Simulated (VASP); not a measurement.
# Ca2BCl2 (P1) in VASP: single point with r2SCAN

Aim: the single point of Ca2BCl2 with r2SCAN.

Everything below comes from runs of VASP 6.6.1. Logs are shortened: lines on timing, memory, paths and dates and some standing lists are left out, and cuts for length are marked.

**1. The cell of the first run**

The typed cell holds 5 atoms: a = 3.704 Å, b = 3.709 Å, c = 7.746 Å, α = 87.74°, β = 89.26°, γ = 89.41°.

**2. Single point, r2SCAN**

POSCAR

```
Ca2BCl2
1.0
    3.7034630000      0.0187850000      0.0239050000
    0.0187850000      3.7078510000      0.0738810000
    0.0490180000      0.1514970000      7.7448060000
Ca B Cl
2 1 2
Direct
    0.9934520000      0.4984460000      0.1405360000
    0.5035830000      0.9931130000      0.8577160000
    0.9787930000      0.0105260000      0.9981430000
    0.9889860000      0.5083170000      0.6735020000
    0.5009240000      0.9871450000      0.3358840000
```

INCAR.step1

```
SYSTEM = Ca2BCl2
PREC = Accurate
ENCUT = 460
ISMEAR = -1
SIGMA = 0.1
LREAL = .FALSE.
LASPH = .TRUE.
NELM = 120
NBANDS = 26
GGA = PE
ALGO = Normal
EDIFF = 1E-5
LWAVE = .TRUE.
LCHARG = .FALSE.
GGA_COMPAT = .FALSE.
```

INCAR.step2

```
SYSTEM = Ca2BCl2
PREC = Accurate
ENCUT = 460
EDIFF = 1E-6
ISMEAR = -1
SIGMA = 0.1
LREAL = .FALSE.
LASPH = .TRUE.
NELM = 120
ALGO = Normal
ISIF = 2
LWAVE = .FALSE.
LCHARG = .TRUE.
METAGGA = R2SCAN
LMIXTAU = .TRUE.
LELF = .TRUE.
LVHAR = .TRUE.
NBANDS = 26
ISTART = 1
GGA_COMPAT = .FALSE.
```

KPOINTS

```
Automatic mesh
0
Gamma
  5 5 3
  0 0.5 0
```

Potentials or basis: VASP PAW PBE potentials, release 64 (Ca_sv, B, Cl).

Launch:

```bash
> cat potpaw_PBE.64/Ca_sv/POTCAR potpaw_PBE.64/B/POTCAR potpaw_PBE.64/Cl/POTCAR > POTCAR
> cp INCAR.step1 INCAR
> mpirun -np 1 vasp_std > vasp.out
> cp INCAR.step2 INCAR
> mpirun -np 1 vasp_std > vasp.out
```

OUTCAR:

```text
SYSTEM = Ca2BCl2
   PREC = Accurate
   ENCUT = 460
   EDIFF = 1E-6
   ISMEAR = -1
   LREAL = .FALSE.
   LASPH = .TRUE.
   NELM = 120
   ISIF = 2
   METAGGA = R2SCAN
   ISTART = 1

 ion  position               nearest neighbor table
   1  0.993  0.498  0.141-   3 2.16   3 2.16
   2  0.504  0.993  0.858-   3 2.08   3 2.22
   3  0.979  0.011  0.998-   2 2.08   1 2.16   1 2.16   2 2.22
   4  0.989  0.508  0.674-
   5  0.501  0.987  0.336-

  LATTYP: Found a triclinic cell.
 ALAT       =     7.7464426728
 B/A-ratio  =     0.4787532444
 C/A-ratio  =     0.4781017489
 COS(alpha) =     0.0102646563
 COS(beta)  =     0.0128799779
 COS(gamma) =     0.0395020356

  Lattice vectors:

 A1 = (  -0.0490180000,  -0.1514970000,  -7.7448060000)
 A2 = (  -0.0187850000,  -3.7078510000,  -0.0738810000)
 A3 = (  -3.7034630000,  -0.0187850000,  -0.0239050000)

Analysis of symmetry for initial positions (statically):
=====================================================================
 Subroutine PRICEL returns:
 Original cell was already a primitive cell.

 Routine SETGRP: Setting up the symmetry group for a
 triclinic supercell.

 Subroutine GETGRP returns: Found  1 space group operations
 (whereof  1 operations were pure point group operations)
 out of a pool of  2 trial point group operations.

The static configuration has the point symmetry C_1 .

Analysis of symmetry for dynamics (positions and initial velocities):
=====================================================================
 Subroutine PRICEL returns:
 Original cell was already a primitive cell.

 Routine SETGRP: Setting up the symmetry group for a
 triclinic supercell.

 Subroutine GETGRP returns: Found  1 space group operations
 (whereof  1 operations were pure point group operations)
 out of a pool of  2 trial point group operations.

The dynamic configuration has the point symmetry C_1 .

 Subroutine INISYM returns: Found  1 space group operations
 (whereof  1 operations are pure point group operations),
 and found     1 'primitive' translations

----------------------------------------------------------------------------------------

                                     Primitive cell

[... 86 lines left out ...]
 SYSTEM =  Ca2BCl2
   PREC   = accura    normal or accurate (medium, high low for compatibility)
   ISTART =      1    job   : 0-new  1-cont  2-samecut
   ICHARG =      0    charge: 1-file 2-atom 10-const
   ISPIN  =      1    spin polarized calculation?
   LNONCOLLINEAR =      F non collinear calculations
   LSORBIT =      F    spin-orbit coupling
   LASPH  =      T    aspherical Exc in radial PAW
   ENCUT  =  460.0 eV  33.81 Ry    5.81 a.u.   6.48  6.49 13.55*2*pi/ulx,y,z
   NELM   =    120;   NELMIN=  2; NELMDL=  0     # of ELM steps
   EDIFF  = 0.1E-05   stopping-criterion for ELM
   LREAL  =      F    real-space projection
   EDIFFG = 0.1E-04   stopping-criterion for IOM
   NSW    =      0    number of steps for IOM
   IBRION =     -1    ionic relax: 0-MD 1-quasi-New 2-CG
   NFREE  =      0    steps in history (QN), initial steepest desc. (CG)
   ISIF   =      2    stress and relaxation
   ISYM   =      2    0-nonsym 1-usesym 2-fastsym
   POTIM  = 0.5000    time-step for ionic-motion
   TEBEG  =    0.0;   TEEND  =   0.0 temperature during run
   PSTRESS=    0.0 pullay stress
   NELECT =      37.0000    total number of electrons
   NUPDOWN=      -1.0000    fix difference up-down
   EMIN   =  10.00;   EMAX   =-10.00  energy-range for DOS
   EFERMI =   0.00;   METHOD = LEGACY
   ISMEAR =    -1;   SIGMA  =   0.10  broadening in eV -4-tet -1-fermi 0-gaus
   EFERMI_NEDOS =   21; number of points for ismear=-14 and -15
   IALGO  =     38    algorithm
   IMIX   =      4    mixing-type and parameters
     AMIX     =   0.40;   BMIX     =  1.00
     AMIX_MAG =   1.60;   BMIX_MAG =  1.00
  volume/ion in A,a.u.               =      21.26       143.47
  Fermi-wavevector in a.u.,A,eV,Ry     =   1.151581  2.176172 18.043202  1.326138
  Thomas-Fermi vector in A             =   2.288237
   LORBIT       =      0    0 simple, 1 ext, 2 COOP (PROOUT), +10 PAW based schemes
   METAGGA = R2SCAN    functional components
   LHFCALC =     F    Hartree Fock is set to
   AEXX    =    0.0000 exact exchange contribution
   IVDW    =     0    specifies the selected vdW correction
   LEPSILON=     F    determine dielectric tensor
   LRPA    =     F    only Hartree local field effects (RPA)
 non-spin polarized calculation
  energy-cutoff  :      460.00
  volume of cell :      106.30
 maximum number of plane-waves:      2399
 NGX is ok and might be reduce to    28
   NGX = 13   NGY = 13   NGZ = 27

 number of electron      37.0000002 magnetization

 Free energy of the ion-electron system (eV)
  ---------------------------------------------------
  ext. energy  EPLUGINS =         0.00000000
  ---------------------------------------------------
  free energy    TOTEN  =       -33.96498848 eV

  energy without entropy =      -33.77172692  energy(sigma->0) =      -33.86835770

 E-fermi :   2.8664     XC(G=0):  -9.5655

 val. band max:        2.8595222446   @ k =   0.4000   0.3000   0.3333
 cond. band min:       2.8751830566   @ k =   0.2000   0.3000   0.0000
 fundamental gap:      0.0156608120
 Fermi energy:         2.8663838377

 k-point     1 :       0.0000    0.1000   -0.0000
  band No.  band energies     occupation
      1     -38.6286      2.00000
      2     -38.5498      2.00000
      3     -19.0609      2.00000
      4     -18.9956      2.00000
      5     -18.9436      2.00000
      6     -18.7454      2.00000
[... 685 lines left out ...]
     25       8.4255      0.00000
     26       8.7890      0.00000

 [... further k-points ...]
[... 5 lines left out ...]
  --------------------------------------------------------------------------------------
  -------------------------------------------------------------------------------------
  Total       11.3633957     10.9918150      9.4859543      0.2596824      0.7879653      1.3841992
  in kB      171.2677332    165.6673136    142.9711617      3.9139014     11.8761187     20.8624839
  external PRESSURE =     159.9687362 kB  Pullay stress =       0.0000000 kB

 VOLUME and BASIS-vectors are now :
 -----------------------------------------------------------------------------
  energy-cutoff  :      460.00
  volume of cell :      106.30
      direct lattice vectors                 reciprocal lattice vectors
     3.703463000  0.018785000  0.023905000     0.270035181 -0.001334539 -0.001682987
     0.018785000  3.707851000  0.073881000    -0.001334538  0.269809756 -0.005269332
     0.049018000  0.151497000  7.744806000    -0.000820756 -0.002569711  0.129174254

 POSITION                                       TOTAL-FORCE (eV/Angst)
 -----------------------------------------------------------------------------------
      3.69546      1.88812      1.14900         0.277101      0.038073      5.514012
      1.92570      3.82172      6.72825        -1.124186     -0.290392     -5.727144
      3.67405      0.20863      7.75460         0.850952      0.438391      0.244284
      3.70524      2.00538      5.27734         0.045693     -0.187893      0.526180
      1.89016      3.72048      2.68626        -0.049559      0.001820     -0.557331
 -----------------------------------------------------------------------------------
    total drift:                                0.000338     -0.001155      0.000516

  FREE ENERGIE OF THE ION-ELECTRON SYSTEM (eV)
  ---------------------------------------------------
  free  energy   TOTEN  =       -33.9649884831 eV

  energy  without entropy=      -33.7717269196  energy(sigma->0) =      -33.86835770
```

OUTCAR.step1:

```text
SYSTEM = Ca2BCl2
   PREC = Accurate
   ENCUT = 460
   ISMEAR = -1
   LREAL = .FALSE.
   LASPH = .TRUE.
[... 933 lines left out ...]
      3.67405      0.20863      7.75460         0.881612      0.406641      0.231459
      3.70524      2.00538      5.27734         0.040981     -0.141564      0.493406
      1.89016      3.72048      2.68626        -0.040183      0.004750     -0.535110
 -----------------------------------------------------------------------------------
    total drift:                               -0.000246      0.000252      0.000201

  FREE ENERGIE OF THE ION-ELECTRON SYSTEM (eV)
  ---------------------------------------------------
  free  energy   TOTEN  =       -14.1175476010 eV

  energy  without entropy=      -13.9149928470  energy(sigma->0) =      -14.01627022
```

OSZICAR.step1:

```text
N       E                     dE             d eps       ncg     rms          rms(c)
DAV:   1     0.312130674625E+03    0.31213E+03   -0.16923E+04  1976   0.121E+03
DAV:   2     0.705457683018E+01   -0.30508E+03   -0.29828E+03  2368   0.348E+02
DAV:   3    -0.158235816861E+02   -0.22878E+02   -0.22540E+02  3052   0.811E+01
DAV:   4    -0.173023384512E+02   -0.14788E+01   -0.14711E+01  3200   0.178E+01
DAV:   5    -0.173449726835E+02   -0.42634E-01   -0.42627E-01  2956   0.227E+00    0.977E+00
DAV:   6    -0.145333401316E+02    0.28116E+01   -0.16631E+01  2454   0.216E+01    0.437E+00
DAV:   7    -0.142030696297E+02    0.33027E+00   -0.21344E+00  2530   0.762E+00    0.284E+00
DAV:   8    -0.141174642259E+02    0.85605E-01   -0.96791E-01  2502   0.418E+00    0.169E+00
DAV:   9    -0.141219883730E+02   -0.45241E-02   -0.74905E-02  2912   0.139E+00    0.103E+00
DAV:  10    -0.141166154830E+02    0.53729E-02   -0.47725E-02  2640   0.959E-01    0.131E-01
DAV:  11    -0.141172090843E+02   -0.59360E-03   -0.29883E-03  2574   0.307E-01    0.596E-02
DAV:  12    -0.141175038867E+02   -0.29480E-03   -0.36863E-04  2872   0.102E-01    0.280E-02
DAV:  13    -0.141175414161E+02   -0.37529E-04   -0.72339E-05  2480   0.450E-02    0.697E-03
DAV:  14    -0.141175476010E+02   -0.61848E-05   -0.12889E-05  2080   0.216E-02
   1 F= -.14117548E+02 E0= -.14016270E+02  d E =-.202555E+00
```

It took 4.7 min on 1 thread of Intel Xeon 8481C, shared host; peak memory 0.25 GiB.

What came out:

| Quantity | Value |
| --- | --- |
| Free energy | -33.9650 eV |
| Pressure | 16.0 GPa |
| Largest force | 5.844 eV/Å |
| Band gap on the k mesh | zero (an odd number of electrons rules out a gap without spin polarisation) |

Forces on the atoms (eV/Å):
```
Ca   0.277  0.038  5.514
Ca  -1.124 -0.290 -5.727
B    0.851  0.438  0.244
Cl   0.046 -0.188  0.526
Cl  -0.050  0.002 -0.557
```

Stress tensor (GPa, compression positive):
```
17.13  0.39  2.09
 0.39 16.57  1.19
 2.09  1.19 14.30
```

Caveat: the cell stands under pressure; the PAW data sets were made with another functional, which shifts forces and pressure a little; an odd number of electrons without spin polarisation forces a metal; a magnetic or distorted state may lie lower.
